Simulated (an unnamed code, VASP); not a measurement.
## MgB2 in VASP and in the unnamed code

Contents of INCAR:

```
SYSTEM = MgB2
PREC = Accurate
ENCUT = 600
EDIFF = 1E-6
ISMEAR = 0
SIGMA = 0.1
LREAL = .False.
LASPH = .True.
NELM = 100
ALGO = Normal
ISIF = 3
LWAVE = .False.
LCHARG = .False.
GGA = PE
IBRION = 2
NSW = 100
EDIFFG = -0.002
```

File KPOINTS:

```
Automatic mesh
0
Gamma
  15 15 12
  0 0 0
```

Contents of POSCAR:

```
MgB2
1.0
    3.0850000000      0.0000000000      0.0000000000
   -1.5425000000      2.6716883707      0.0000000000
    0.0000000000      0.0000000000      3.5230000000
Mg B
1 2
Direct
    0.0000000000      0.0000000000      0.0000000000
    0.3333333333      0.6666666667      0.5000000000
    0.6666666667      0.3333333333      0.5000000000
```

Input for the unnamed code:

```yaml
crystal:
  lattice:
    - [3.085, 0.0, 0.0]
    - [-1.5425, 2.6716883707, 0.0]
    - [0.0, 0.0, 3.523]
  atoms:
    - { symbol: Mg, position: [0.0, 0.0, 0.0] }
    - { symbol: B, position: [0.3333333333, 0.6666666667, 0.5] }
    - { symbol: B, position: [0.6666666667, 0.3333333333, 0.5] }
basis: {}
kpoints:
  mp_grid: { grid: [15, 15, 12] }
hamiltonian:
  xc: pbe
  pseudopotentials: { kind: nc }
scf:
  occupations: { method: gaussian, width: 0.1 }
output:
  forces: true
  stress: true
  eigenvalues: true
relax:
  adjacent_minimum: "off"
  f_tol: 0.002
  max_steps: 80
  cell: { stress_tol: 0.02 }
```

Alike in both runs: task relaxation of cell and atoms; functional PBE; k mesh 15 × 15 × 12; occupations gaussian, width 0.1 eV; no spin polarisation.

```csv
,VASP,unnamed code
version,VASP 6.6.1,unnamed code
potentials or method,"VASP PAW PBE potentials, release 64 (Mg, B)","scalar-relativistic, plane waves"
plane-wave cutoff (eV),600,1143
valence electrons in the cell,8,16
```

```tsv
	VASP	unnamed code	unnamed code less VASP
gap on the k mesh at the Fermi level, each at its own relaxed structure (eV)	none	none	-
relaxed volume (Å³/atom)	9.61	9.63	+0.022
relaxed length of the cell vector where the two differ most in proportion (Å)	3.527	3.533	+0.0058
```

A gap of «none» marks a metal or a gap that the smearing closes. VASP's potentials hold 8 valence electrons a cell and the unnamed code's 16, so a difference there can come from the potentials and not from the codes.

Run times:

- unnamed code: 60 s of wall time on 1 thread of an Intel Xeon at 2.7 GHz, started by `dft run input.yaml --threads 1 --pin off --max-ram 3072MiB --backend cpu --events-out ev --progress --plain --runs-dir out`.

Each run was timed once on a shared host, so it is rough. The unnamed code's time covers its whole relaxation, of 5 steps. The unnamed code was a development build. These times show the scale of the cost.
